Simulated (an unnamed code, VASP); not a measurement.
**Nb5O: VASP beside the unnamed code**

INCAR

```
PREC = Accurate
ENCUT = 600
EDIFF = 1E-6
ISMEAR = 0
SIGMA = 0.1
LREAL = F
LASPH = T
NELM = 100
ALGO = Normal
ISIF = 3
LWAVE = F
LCHARG = F
GGA = PE
IBRION = 2
NSW = 90
EDIFFG = -0.04
```

Contents of KPOINTS:

```
Automatic mesh
0
Gamma
  6 6 4
```

The input POSCAR:

```
Nb5O
1.0
    5.1107081300      0.0000000000      0.0000000000
   -2.5553540700      4.4260030700      0.0000000000
    0.0000000000      0.0000000000      4.2686975700
Nb O
5 1
Direct
    0.3333333300      0.6666666700      0.0000000000
    0.6666666700      0.3333333300      0.0000000000
    0.5000000000      0.0000000000      0.5000000000
    0.5000000000      0.5000000000      0.5000000000
    0.0000000000      0.5000000000      0.5000000000
    0.0000000000      0.0000000000      0.0000000000
```

Input for the unnamed code:

```yaml
crystal:
  lattice:
    - [5.11070813, 0.0, 0.0]
    - [-2.55535407, 4.42600307, 0.0]
    - [0.0, 0.0, 4.26869757]
  atoms:
    - { symbol: Nb, position: [0.33333333, 0.66666667, 0.0] }
    - { symbol: Nb, position: [0.66666667, 0.33333333, 0.0] }
    - { symbol: Nb, position: [0.5, 0.0, 0.5] }
    - { symbol: Nb, position: [0.5, 0.5, 0.5] }
    - { symbol: Nb, position: [0.0, 0.5, 0.5] }
    - { symbol: O, position: [0.0, 0.0, 0.0] }
basis:
  ecutwfc: 420
kpoints:
  mp_grid: { grid: [6, 6, 4] }
hamiltonian:
  xc: pbe
scf:
  occupations: { method: gaussian, width: 0.1 }
  lower_state_search: "off"
output:
  forces: true
  stress: true
  eigenvalues: true
relax:
  adjacent_minimum: "off"
  f_tol: 0.04
  max_steps: 70
  cell: { stress_tol: 0.4 }
```

Change from the starting cell: species swapped into the YRh5 type (P6/mmm, No. 191).

Alike in both runs: task relaxation of cell and atoms; functional PBE; k mesh 6 × 6 × 4; occupations gaussian, width 0.1 eV; no spin polarisation.

|  | VASP | unnamed code |
| --- | --- | --- |
| version | VASP 6.6.1 | unnamed code |
| potentials or method | VASP PAW PBE potentials, release 64 (Nb_sv, O) | scalar-relativistic, plane waves, PAW |
| plane-wave cutoff (eV) | 600 | 420 |
| valence electrons in the cell | 71 | 71 |

The unnamed code gave:

| Quantity | Value |
| --- | --- |
| gap on the k mesh at the Fermi level, each at its own relaxed structure (eV) | none |
| relaxed volume (Å³/atom) | 19.38 |
| relaxed length of the cell vector where the two differ most in proportion (Å) | 5.064 |

Q: What did VASP give for the same quantities?

A: gap on the k mesh at the Fermi level, each at its own relaxed structure (eV): none; relaxed volume (Å³/atom): 19.31; relaxed length of the cell vector where the two differ most in proportion (Å): 5.051.

A gap of «none» marks a metal or a gap that the smearing closes.

The k mesh is coarse, so the values compare programs but aren't converged. Noted on VASP's run: the volume moved by over 15 %.

How long it took:

- unnamed code: 79 s of wall time on 1 thread of an Arm Neoverse V1, started by `dft run input.yaml --threads 1 --pin off --max-ram 2560MiB --backend cpu --events-out ev --progress --plain --runs-dir out`.

Each run was timed once on a shared host, so it is rough. The unnamed code's time covers its whole relaxation, of 12 steps. The unnamed code was a development build. These times show the scale of the cost.
